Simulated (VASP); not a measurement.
# Tl (I4/mmm) in VASP: further runs

The runs below take Tl through single point, with PBEsol.

Everything below comes from runs of VASP 6.6.1. Logs are shortened: lines on timing, memory, paths and dates and some standing lists are left out, and cuts for length are marked.

### 1 The cell of the first run

Symmetry: I4/mmm, No. 139, tetragonal system. The conventional cell has a = 3.080 Å, b = 3.080 Å, c = 2.899 Å, α = 90.00°, β = 90.00°, γ = 90.00°. Within 3.5 Å of Tl (site symmetry 4/mmm) lie 14 Tl at 2.62 to 3.08 Å.

### 2 Single point, PBEsol

File INCAR:

```
ALGO     = Normal         # electronic algorithm
EDIFF    = 1E-7           # SCF threshold, eV
ENCUT    = 520            # plane-wave cutoff, eV
GGA      = PS             # functional
ISIF     = 2              # what is computed and relaxed
ISMEAR   = 0              # smearing method
LASPH    = T              # aspherical terms in the spheres
LCHARG   = F              # write CHGCAR
LREAL    = F              # projectors in reciprocal space
LWAVE    = F              # write WAVECAR
NBANDS   = 12             # bands
NELM     = 100            # most SCF steps
PREC     = Accurate       # precision mode
SIGMA    = 0.1            # smearing width, eV
```

File KPOINTS:

```
k-points
0
Gamma
  8 8 8
```

File POSCAR:

```
Tl
1.0
   -1.5400500338      1.5400500338      1.4493745225
    1.5400500338     -1.5400500338      1.4493745225
    1.5400500338      1.5400500338     -1.4493745225
Tl
1
Direct
    0.0000000000      0.0000000000      0.0000000000
```

Potentials or basis: VASP PAW PBE potentials, release 64 (Tl_d).

Run with:

```console
> cat potpaw_PBE.64/Tl_d/POTCAR > POTCAR
> mpirun -np 1 vasp_std > vasp.out
```

OUTCAR:

```text
EDIFF = 1E-7
   ENCUT = 520
   GGA = PS
   ISIF = 2
   ISMEAR = 0
   LASPH = T
   LREAL = F
   NELM = 100
   PREC = Accurate

 ion  position               nearest neighbor table
   1  0.000  0.000  0.000-

  LATTYP: Found a body centered tetragonal cell.
 ALAT       =     3.0801000676
 C/A-ratio  =     0.9411217108

  Lattice vectors:

 A1 = (  -1.5400500338,   1.5400500338,   1.4493745225)
 A2 = (   1.5400500338,  -1.5400500338,   1.4493745225)
 A3 = (   1.5400500338,   1.5400500338,  -1.4493745225)

Analysis of symmetry for initial positions (statically):
=====================================================================
 Subroutine PRICEL returns:
 Original cell was already a primitive cell.

 Routine SETGRP: Setting up the symmetry group for a
 body centered tetragonal supercell.

 Subroutine GETGRP returns: Found 16 space group operations
 (whereof 16 operations were pure point group operations)
 out of a pool of 16 trial point group operations.

The static configuration has the point symmetry D_4h.

Analysis of symmetry for dynamics (positions and initial velocities):
=====================================================================
 Subroutine PRICEL returns:
 Original cell was already a primitive cell.

 Routine SETGRP: Setting up the symmetry group for a
 body centered tetragonal supercell.

 Subroutine GETGRP returns: Found 16 space group operations
 (whereof 16 operations were pure point group operations)
 out of a pool of 16 trial point group operations.

The dynamic configuration has the point symmetry D_4h.

 Subroutine INISYM returns: Found 16 space group operations
 (whereof 16 operations are pure point group operations),
 and found     1 'primitive' translations

----------------------------------------------------------------------------------------

                                     Primitive cell

  volume of cell :      13.7502

  direct lattice vectors                    reciprocal lattice vectors
    -1.540050034  1.540050034  1.449374523     0.000000000  0.324664776  0.344976397
     1.540050034 -1.540050034  1.449374523     0.324664776  0.000000000  0.344976397
     1.540050034  1.540050034 -1.449374523     0.324664776  0.324664776  0.000000000

  length of vectors
     2.616141189  2.616141189  2.616141189     0.473725586  0.473725586  0.459145330

  position of ions in fractional coordinates (direct lattice)
     0.000000000  0.000000000  0.000000000

  ion indices of the primitive-cell ions
   primitive index   ion index
                 1           1

----------------------------------------------------------------------------------------

 KPOINTS: k-points

Automatic generation of k-mesh.
 Grid dimensions read from file:
 generate k-points for:    8    8    8

 Generating k-lattice:

  Cartesian coordinates                     Fractional coordinates (reciprocal lattice)
     0.000000000  0.040583097  0.043122050     0.125000000  0.000000000  0.000000000
     0.040583097  0.000000000  0.043122050     0.000000000  0.125000000  0.000000000
     0.040583097  0.040583097  0.000000000     0.000000000  0.000000000  0.125000000

  Length of vectors
     0.059215698  0.059215698  0.057393166

  Shift w.r.t. Gamma in fractional coordinates (k-lattice)
     0.000000000  0.000000000  0.000000000

 Subroutine IBZKPT returns following result:
 ===========================================

 Found     59 irreducible k-points:

 Following reciprocal coordinates:
            Coordinates               Weight
  0.000000  0.000000  0.000000      1.000000
  0.125000  0.000000  0.000000      8.000000
  0.250000  0.000000  0.000000      8.000000
  0.375000 -0.000000  0.000000      8.000000
  0.500000  0.000000  0.000000      4.000000
  0.125000  0.125000  0.000000      8.000000
[... 16 lines left out ...]
  0.250000  0.125000  0.125000     16.000000
  0.375000  0.125000  0.125000      8.000000
 [... further k-points ...]
   k-points           NKPTS =     59   k-points in BZ     NKDIM =     59   number of bands    NBANDS=     12
   number of dos      NEDOS =    301   number of ions     NIONS =      1
   total plane-waves  NPLWV =   8000
   dimension x,y,z NGX =    20 NGY =   20 NGZ =   20
   dimension x,y,z NGXF=    40 NGYF=   40 NGZF=   40
   ions per type =               1
   NGX,Y,Z   is equivalent  to a cutoff of  12.71, 12.71, 12.71 a.u.
   NGXF,Y,Z  is equivalent  to a cutoff of  25.42, 25.42, 25.42 a.u.
 SYSTEM =  unknown system
   PREC   = accura    normal or accurate (medium, high low for compatibility)
   ISTART =      0    job   : 0-new  1-cont  2-samecut
   ICHARG =      2    charge: 1-file 2-atom 10-const
   ISPIN  =      1    spin polarized calculation?
   LNONCOLLINEAR =      F non collinear calculations
   LSORBIT =      F    spin-orbit coupling
   LASPH  =      T    aspherical Exc in radial PAW
   ENCUT  =  520.0 eV  38.22 Ry    6.18 a.u.   4.86  4.86  4.86*2*pi/ulx,y,z
   NELM   =    100;   NELMIN=  2; NELMDL= -5     # of ELM steps
   EDIFF  = 0.1E-06   stopping-criterion for ELM
   LREAL  =      F    real-space projection
   EDIFFG = 0.1E-05   stopping-criterion for IOM
   NSW    =      0    number of steps for IOM
   IBRION =     -1    ionic relax: 0-MD 1-quasi-New 2-CG
   NFREE  =      0    steps in history (QN), initial steepest desc. (CG)
   ISIF   =      2    stress and relaxation
   ISYM   =      2    0-nonsym 1-usesym 2-fastsym
   POTIM  = 0.5000    time-step for ionic-motion
   TEBEG  =    0.0;   TEEND  =   0.0 temperature during run
   PSTRESS=    0.0 pullay stress
   NELECT =      13.0000    total number of electrons
   NUPDOWN=      -1.0000    fix difference up-down
   EMIN   =  10.00;   EMAX   =-10.00  energy-range for DOS
   EFERMI =   0.00;   METHOD = LEGACY
   ISMEAR =     0;   SIGMA  =   0.10  broadening in eV -4-tet -1-fermi 0-gaus
   EFERMI_NEDOS =   21; number of points for ismear=-14 and -15
   IALGO  =     38    algorithm
   IMIX   =      4    mixing-type and parameters
     AMIX     =   0.40;   BMIX     =  1.00
     AMIX_MAG =   1.60;   BMIX_MAG =  1.00
  volume/ion in A,a.u.               =      13.75        92.79
  Fermi-wavevector in a.u.,A,eV,Ry     =   1.606766  3.036347 35.126102  2.581696
  Thomas-Fermi vector in A             =   2.702901
   LORBIT       =      0    0 simple, 1 ext, 2 COOP (PROOUT), +10 PAW based schemes
   GGA     = PS    functional components
   LHFCALC =     F    Hartree Fock is set to
   AEXX    =    0.0000 exact exchange contribution
   IVDW    =     0    specifies the selected vdW correction
   LEPSILON=     F    determine dielectric tensor
   LRPA    =     F    only Hartree local field effects (RPA)
 non-spin polarized calculation
 Gauss-broadening in eV      SIGMA  =   0.10
  energy-cutoff  :      520.00
  volume of cell :       13.75
 maximum number of plane-waves:       384
   NGX =  9   NGY =  9   NGZ =  9

 number of electron      12.9999998 magnetization

 Free energy of the ion-electron system (eV)
  ---------------------------------------------------
  ext. energy  EPLUGINS =         0.00000000
  ---------------------------------------------------
  free energy    TOTEN  =         1.64244542 eV

  energy without entropy =        1.64490398  energy(sigma->0) =        1.64367470

 E-fermi :  19.0152     XC(G=0): -14.5448

 val. band max:       18.9664279637   @ k =   0.2500   0.2500   0.0000
 cond. band min:      19.0319292384   @ k =   0.5000   0.2500   0.1250
 fundamental gap:      0.0655012748
 Fermi energy:        19.0151994323

 k-point     1 :       0.0000    0.0000    0.0000
  band No.  band energies     occupation
      1       0.3785      2.00000
      2       3.2958      2.00000
      3       3.7144      2.00000
      4       3.7144      2.00000
      5       5.2920      2.00000
      6       5.7858      2.00000
      7      30.0277      0.00000
      8      30.0277      0.00000
      9      31.3726      0.00000
     10      39.0139      0.00000
     11      39.0139      0.00000
     12      40.3571      0.00000

 k-point     2 :       0.1250    0.0000    0.0000
  band No.  band energies     occupation
      1       1.0304      2.00000
      2       3.2770      2.00000
      3       3.7460      2.00000
      4       3.9834      2.00000
      5       5.3123      2.00000
      6       5.6442      2.00000
      7      30.0381      0.00000
      8      30.7177      0.00000
      9      30.8285      0.00000
     10      35.6675      0.00000
     11      36.7619      0.00000
     12      36.9179      0.00000

 k-point     3 :       0.2500    0.0000    0.0000
  band No.  band energies     occupation
      1       2.0702      2.00000
      2       2.9016      2.00000
      3       4.5700      2.00000
      4       5.0971      2.00000
      5       5.3777      2.00000
      6       5.5937      2.00000
      7      25.8195      0.00000
      8      28.6639      0.00000
      9      32.3115      0.00000
     10      33.1693      0.00000
     11      34.4161      0.00000
     12      36.9106      0.00000

 k-point     4 :       0.3750   -0.0000    0.0000
  band No.  band energies     occupation
      1       1.8814      2.00000
      2       2.5154      2.00000
      3       5.4265      2.00000
      4       5.8274      2.00000
      5       6.4713      2.00000
      6       7.8308      2.00000
      7      19.4802      0.00000
      8      26.4789      0.00000
      9      28.6989      0.00000
     10      35.2302      0.00000
     11      35.3104      0.00000
     12      38.9316      0.00000

 k-point     5 :       0.5000    0.0000    0.0000
  band No.  band energies     occupation
      1       1.6768      2.00000
      2       2.3607      2.00000
      3       5.4566      2.00000
      4       5.9685      2.00000
      5       7.1389      2.00000
      6      11.2493      2.00000
      7      15.0254      2.00000
      8      25.6368      0.00000
      9      27.1682      0.00000
     10      35.8873      0.00000
     11      36.3707      0.00000
     12      37.9199      0.00000
[... 228 lines left out ...]
      1       1.6604      2.00000
      2       2.8055      2.00000
      3       5.0966      2.00000
      4       5.5917      2.00000
      5       7.0668      2.00000
      6      10.8446      2.00000
      7      14.3094      2.00000
      8      26.5689      0.00000
      9      28.7818      0.00000
     10      36.5638      0.00000
     11      37.4502      0.00000
     12      38.0515      0.00000

 k-point    22 :       0.1250    0.1250    0.1250
  band No.  band energies     occupation
      1       2.9035      2.00000
      2       3.0872      2.00000
      3       3.1209      2.00000
      4       5.4455      2.00000
      5       5.5505      2.00000
      6       7.2749      2.00000
      7      24.7841      0.00000
      8      26.4707      0.00000
      9      26.6867      0.00000
     10      33.4384      0.00000
     11      40.9124      0.00000
     12      41.4000      0.00000

 k-point    23 :       0.2500    0.1250    0.1250
  band No.  band energies     occupation
      1       2.5882      2.00000
      2       2.7023      2.00000
      3       4.5353      2.00000
      4       5.5464      2.00000
      5       5.8111      2.00000
      6      10.4615      2.00000
      7      19.6010      0.00000
      8      23.8305      0.00000
      9      24.6608      0.00000
     10      35.5822      0.00000
     11      39.8938      0.00000
     12      40.3647      0.00000

 k-point    24 :       0.3750    0.1250    0.1250
  band No.  band energies     occupation
      1       2.4303      2.00000
      2       2.5588      2.00000
      3       5.2880      2.00000
      4       5.5638      2.00000
      5       5.9545      2.00000
      6      14.2439      2.00000
      7      14.9263      2.00000
      8      22.8850      0.00000
      9      23.9079      0.00000
     10      36.6014      0.00000
     11      39.4994      0.00000
     12      39.8645      0.00000

 [... further k-points ...]
[... 5 lines left out ...]
  --------------------------------------------------------------------------------------
  -------------------------------------------------------------------------------------
  Total       16.8539532     16.8539532     17.1341005      0.0000000     -0.0000000      0.0000000
  in kB     1963.8218654   1963.8218654   1996.4646117      0.0000000     -0.0000000      0.0000000
  external PRESSURE =    1974.7027808 kB  Pullay stress =       0.0000000 kB

 VOLUME and BASIS-vectors are now :
 -----------------------------------------------------------------------------
  energy-cutoff  :      520.00
  volume of cell :       13.75
      direct lattice vectors                 reciprocal lattice vectors
    -1.540050034  1.540050034  1.449374523     0.000000000  0.324664776  0.344976397
     1.540050034 -1.540050034  1.449374523     0.324664776  0.000000000  0.344976397
     1.540050034  1.540050034 -1.449374523     0.324664776  0.324664776  0.000000000

 POSITION                                       TOTAL-FORCE (eV/Angst)
 -----------------------------------------------------------------------------------
      0.00000      0.00000      0.00000         0.000000     -0.000000     -0.000000
 -----------------------------------------------------------------------------------
    total drift:                                0.000000     -0.000000      0.000000

  FREE ENERGIE OF THE ION-ELECTRON SYSTEM (eV)
  ---------------------------------------------------
  free  energy   TOTEN  =         1.6424454177 eV

  energy  without entropy=        1.6449039807  energy(sigma->0) =        1.64367470
```

It took 7.1 s on 1 thread of Intel Xeon Platinum 8259CL at 2.50GHz (Skylake/Cascade Lake), shared host; peak memory 0.12 GiB.

Results:

```
Free energy : 1.6424 eV
Pressure    : 197.5 GPa
```

Caveat: the k points lie up to 0.37 Å⁻¹ apart; the PAW data sets were made with another functional, which shifts forces and pressure a little; spin-orbit coupling is left out, which moves the levels of the heavy elements.

### 3 Single point, PBEsol

This run uses another cell than the first one, of 28.44 Å³/atom, 2.068 times its volume.

File INCAR:

```
SYSTEM = Tl
ALGO = Normal
EDIFF = 1E-7
ENCUT = 520
GGA = PS
ISIF = 2
ISMEAR = 0
LASPH = .True.
LCHARG = .True.
LELF = .True.
LREAL = .False.
LVHAR = .True.
LWAVE = .False.
NBANDS = 12
NELM = 100
PREC = Accurate
SIGMA = 0.1
```

File KPOINTS:

```
k-points
0
Gamma
  10 10 10
  0 0 0
```

File POSCAR:

```
Tl
1.0
   -1.9428700230      1.9428700230      1.8836322647
    1.9428700230     -1.9428700230      1.8836322647
    1.9428700230      1.9428700230     -1.8836322647
Tl
1
Direct
    0.0000000000      0.0000000000      0.0000000000
```

Potentials or basis: VASP PAW PBE potentials, release 64 (Tl_d).

Run with:

```console
> cat potpaw_PBE.64/Tl_d/POTCAR > POTCAR
> mpirun -np 1 vasp_std > vasp.out
```

OUTCAR:

```text
SYSTEM = Tl
   EDIFF = 1E-7
   ENCUT = 520
   GGA = PS
   ISIF = 2
   ISMEAR = 0
   LASPH = .True.
   LREAL = .False.
   NELM = 100
   PREC = Accurate

 ion  position               nearest neighbor table
   1  0.000  0.000  0.000-

  LATTYP: Found a body centered tetragonal cell.
 ALAT       =     3.8857400460
 C/A-ratio  =     0.9695101795

  Lattice vectors:

 A1 = (  -1.9428700230,   1.9428700230,   1.8836322647)
 A2 = (   1.9428700230,  -1.9428700230,   1.8836322647)
 A3 = (   1.9428700230,   1.9428700230,  -1.8836322647)

Analysis of symmetry for initial positions (statically):
=====================================================================
 Subroutine PRICEL returns:
 Original cell was already a primitive cell.

 Routine SETGRP: Setting up the symmetry group for a
 body centered tetragonal supercell.

 Subroutine GETGRP returns: Found 16 space group operations
 (whereof 16 operations were pure point group operations)
 out of a pool of 16 trial point group operations.

The static configuration has the point symmetry D_4h.

Analysis of symmetry for dynamics (positions and initial velocities):
[... 161 lines left out ...]
 cond. band min:       6.3865161685   @ k =  -0.4000  -0.4000   0.2000
 fundamental gap:      0.1209016441
 Fermi energy:         6.3303859900

 k-point     1 :       0.0000    0.0000    0.0000
  band No.  band energies     occupation
      1      -5.2048      2.00000
      2      -5.1611      2.00000
      3      -5.1611      2.00000
      4      -4.7583      2.00000
      5      -4.7169      2.00000
      6      -3.6608      2.00000
      7      17.1966      0.00000
      8      17.1966      0.00000
      9      17.5428      0.00000
     10      18.7122      0.00000
     11      18.7122      0.00000
     12      19.0433      0.00000
[... 331 lines left out ...]
 k-point    24 :       0.4000    0.3000   -0.0000
  band No.  band energies     occupation
      1      -5.3141      2.00000
      2      -5.0302      2.00000
      3      -4.8986      2.00000
      4      -4.7329      2.00000
      5      -4.6580      2.00000
      6       1.8622      2.00000
      7       5.5989      2.00000
      8       6.9847      0.00000
      9      12.8590      0.00000
     10      19.4153      0.00000
     11      20.3829      0.00000
     12      21.0098      0.00000

 [... further k-points ...]
[... 5 lines left out ...]
  --------------------------------------------------------------------------------------
  -------------------------------------------------------------------------------------
  Total       -0.0089505     -0.0089505      0.0412001      0.0000000      0.0000000      0.0000000
  in kB       -0.5042123     -0.5042123      2.3209470      0.0000000      0.0000000      0.0000000
  external PRESSURE =       0.4375075 kB  Pullay stress =       0.0000000 kB

 VOLUME and BASIS-vectors are now :
 -----------------------------------------------------------------------------
  energy-cutoff  :      520.00
  volume of cell :       28.44
      direct lattice vectors                 reciprocal lattice vectors
    -1.942870023  1.942870023  1.883632265     0.000000000  0.257351235  0.265444593
     1.942870023 -1.942870023  1.883632265     0.257351235  0.000000000  0.265444593
     1.942870023  1.942870023 -1.883632265     0.257351235  0.257351235  0.000000000

 POSITION                                       TOTAL-FORCE (eV/Angst)
 -----------------------------------------------------------------------------------
      0.00000      0.00000      0.00000         0.000000     -0.000000      0.000000
 -----------------------------------------------------------------------------------
    total drift:                               -0.000000     -0.000000     -0.000000

  FREE ENERGIE OF THE ION-ELECTRON SYSTEM (eV)
  ---------------------------------------------------
  free  energy   TOTEN  =        -2.6364290076 eV

  energy  without entropy=       -2.6351681506  energy(sigma->0) =       -2.63579858
```

Wall time 25 s (1 thread of Intel Xeon Platinum 8259CL at 2.50GHz (Skylake/Cascade Lake), shared host); peak memory 0.18 GiB.

What came out:

- Free energy: -2.6364 eV
- Pressure: 0.0 GPa

Stress tensor (GPa, compression positive):
```
-0.05  0.00  0.00
 0.00 -0.05  0.00
 0.00  0.00  0.23
```

Caveat: the PAW data sets were made with another functional, which shifts forces and pressure a little; spin-orbit coupling is left out, which moves the levels of the heavy elements.
